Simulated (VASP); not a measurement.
Set up this calculation in VASP 6.6.1, as the native input.

```
Task                   : single point
Functional             : PBE
Potentials or basis    : VASP PAW PBE potentials, release 64 (B, H, N)
Cutoff                 : 520 eV
k mesh                 : 2 × 2 × 2
Occupations            : gaussian, width 0.05 eV
Spin                   : collinear spin
Dipole correction      : no
Further INCAR settings : LREAL = Auto; ALGO = Normal; EDIFF = 1e-06; NBANDS = 128
```

The structure of B24HN23 (a cell with a defect) lies in POSCAR:

```
B24HN23
1.0
   -3.8309090000      2.2117770000     -4.2268550000
    3.8309090000     -2.2117770000     -4.2268550000
   -3.8309090000     -6.6353300000      4.2268550000
B H N
24 1 23
Direct
    0.6445970112      0.3123738490      0.0002383574
    0.1716551529      0.8385676209      0.0002465695
    0.8335857462      0.0069188693      0.8353308409
    0.3384802636      0.4996572046      0.8331756644
    0.0033112007      0.6696381549      0.6655368282
    0.5014041464      0.1699680913      0.6695031519
    0.1686601941      0.3360664377      0.4999684736
    0.6689286443      0.8363337000      0.5004933987
    0.3379999524      0.0043279434      0.3349194250
    0.8321297066      0.5007098053      0.3309354116
    0.5055478080      0.6667291495      0.1672992393
   -0.0015283533      0.1718357034      0.1651068549
    0.5861319328      0.9127320529      0.0002410938
    0.0970311788      0.4317949784      0.0002307277
    0.7640470446      0.5978629943      0.8327577395
    0.2464001089      0.0842602141      0.8321879509
    0.9190549171      0.2547755189      0.6681925497
    0.4204256060      0.7518786751      0.6668949024
    0.0852019110      0.9194103881      0.4988816013
    0.5865664450      0.4207677120      0.5015817481
    0.2510754062      0.5868282318      0.3322764307
    0.7537567217      0.0852125978      0.3335714424
    0.4144304226      0.2523098545      0.1682663185
    0.9315631000      0.7652876053      0.1676745736
    0.7766182935      0.4458917691      0.0002605364
    0.3549267570      0.0220543956      0.0002304044
    0.0177627878      0.1974793249      0.8364047958
    0.5289269884      0.6852188644      0.8355133972
    0.1883967968      0.8545371918      0.6654176607
    0.6931629178      0.3601843561      0.6727817559
    0.3561837491      0.5232332454      0.4998071917
    0.8566119341      0.0236687533      0.5006639856
    0.5232050113      0.1893614134      0.3350484950
    0.0206378404      0.6876595477      0.3277136177
    0.6936397814      0.8499587318      0.1649680841
    0.1815968345      0.3613312400      0.1640627887
    0.7673348890      0.0964661403      0.0002253085
    0.2791114909      0.6095151814      0.0002296141
    0.9427883117      0.7786683148      0.8320362831
    0.4283910767      0.2650962290      0.8308458783
    0.1067705880      0.4406264148      0.6669602670
    0.6057767420      0.9403112593      0.6672838891
    0.2732401867      0.1069345942      0.5004209725
    0.7730618694      0.6067577410      0.5000393136
    0.4400432231      0.7739011488      0.3334982525
    0.9387087860      0.2732687347      0.3331777711
    0.5977592654      0.4344845639      0.1696149448
    0.1109968436      0.9468942963      0.1684205858
```

These files were run (other wordings do the same):

INCAR

```
SYSTEM = B24HN23
ALGO     = Normal         ! electronic algorithm
EDIFF    = 1E-6           ! SCF threshold, eV
ENCUT    = 520            ! plane-wave cutoff, eV
GGA      = PE             ! functional
GGA_COMPAT= .FALSE.      
ISIF     = 2              ! what is computed and relaxed
ISMEAR   = 0              ! smearing method
ISPIN    = 2              ! spin polarisation
KPAR     = 2            
LASPH    = .TRUE.         ! aspherical terms in the spheres
LCHARG   = .FALSE.        ! write CHGCAR
LORBIT   = 11             ! projections on sites
LREAL    = Auto         
LWAVE    = .FALSE.        ! write WAVECAR
MAGMOM   = 0.2 0 0 0 0 0 0 0 0 0 0 0 0 0.2 0.2 0 0 0 0 0 0 0 0 0.2 0.2 0 0 0 0 0 0 0 0 0 0 0 0 0 0 0 0 0 0 0 0 0 0 0 ! initial moments
NBANDS   = 128            ! bands
NCORE    = 2            
NELM     = 200            ! most SCF steps
PREC     = Accurate       ! precision mode
SIGMA    = 0.05           ! smearing width, eV
```

KPOINTS

```
k-points
0
G
  2 2 2
  0 0 0
```

Potentials or basis: VASP PAW PBE potentials, release 64 (B, H, N).

Run with:

```console
$ cat potpaw_PBE.64/B/POTCAR potpaw_PBE.64/H/POTCAR potpaw_PBE.64/N/POTCAR > POTCAR
$ mpirun -np 4 vasp_std > vasp.out
```

It gave:

* Pressure: 2.1 GPa
* Largest force: 0.029 eV/Å
* Band gap on the k mesh: 2.11 eV
* Net moment: 0.00 μB per cell
* Valence electrons inside the program's atomic spheres: B 2.23, 2.01, 2.02, 2.04, 2.00, 2.05, 1.92, 1.99 (each value once); H 0.75; N 3.97, 3.95, 3.96, 3.94, 3.99, 3.98, 4.00 (each value once)

Caveat: the k points lie up to 0.55 Å⁻¹ apart.

It took 14 min on 4 MPI ranks on Oxide Virtual Turin-like Processor (shared host), peak memory 0.43 GiB a rank.
